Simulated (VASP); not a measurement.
A run of VASP 6.6.1 is set up as follows.

The input INCAR:

```
SYSTEM = Bi2Te3
ALGO = Normal
EDIFF = 1E-6
ENCUT = 500
GGA = PE
GGA_COMPAT = .False.
ISIF = 2
ISMEAR = 0
ISYM = 0
LASPH = .True.
LCHARG = .True.
LELF = .True.
LREAL = .False.
LVHAR = .True.
LWAVE = .False.
NBANDS = 32
NELM = 120
PREC = Accurate
SIGMA = 0.1
```

File KPOINTS:

```
k-points
0
Gamma
  8 4 9
  0 0 0
```

The input POSCAR:

```
Bi2Te3
1.0
    4.4688121548      0.0000000000      0.0000000000
    0.0000000000     10.1887524207      0.0000000000
    2.2344060774     -0.9800160633      3.7439658214
Bi Te
2 3
Direct
    0.1903317965      0.4290046106      0.6193364070
    0.5996682600      0.2009952201      0.8006634800
    0.3949995299      0.8150014104      0.2100009403
    0.7964108768      0.6107673697      0.4071782465
   -0.0064104631      0.0192313893      0.0128209262
```

Potentials or basis: VASP PAW PBE potentials, release 64 (Bi_d, Te).

Run with:

```bash
$ cat potpaw_PBE.64/Bi_d/POTCAR potpaw_PBE.64/Te/POTCAR > POTCAR
$ mpirun -np 1 vasp_std > vasp.out
```

Problem. Estimate the pressure.

Solution. 0.0 GPa.

Problem. What does it give for the band gap on the k mesh?

Solution. Zero (bands 24 and 25 overlap by 0.10 eV).

Problem. What does it give for the largest force?

Solution. 0.030 eV/Å.

Forces on the atoms (eV/Å):
```
Bi  -0.006 -0.005 -0.028
Bi   0.006  0.005  0.028
Te   0.000  0.000  0.000
Te   0.004  0.019  0.022
Te  -0.004 -0.019 -0.022
```

Caveat: spin-orbit coupling is left out, which moves the levels of the heavy elements.

**Measured values to compare with.**

“Vacancy and Antisite-Induced Ferromagnetism in Liquid-Phase Exfoliated Bi2Te3”, 2024, arxiv:2412.10539 quotes, for a bulk crystal of Bi2Te3: band gap 0.17 eV.

Against the measured gap of Bi2Te3, 0.17 eV (quoted in “Vacancy and Antisite-Induced Ferromagnetism in Liquid-Phase Exfoliated Bi2Te3”, 2024, arxiv:2412.10539), the calculated 0.00 eV is off by -0.17 eV. Spin-orbit coupling on Bi, Te is left out. The value is that of PBE on a finite k mesh, which can miss the band edges, without temperature or zero-point motion. Semilocal functionals fall short of measured gaps as a rule.

The PBE single point behind this (5 atoms in its input) took 13 min on one MPI rank of virtual AMD Turin. The host was shared, so the time is rough.
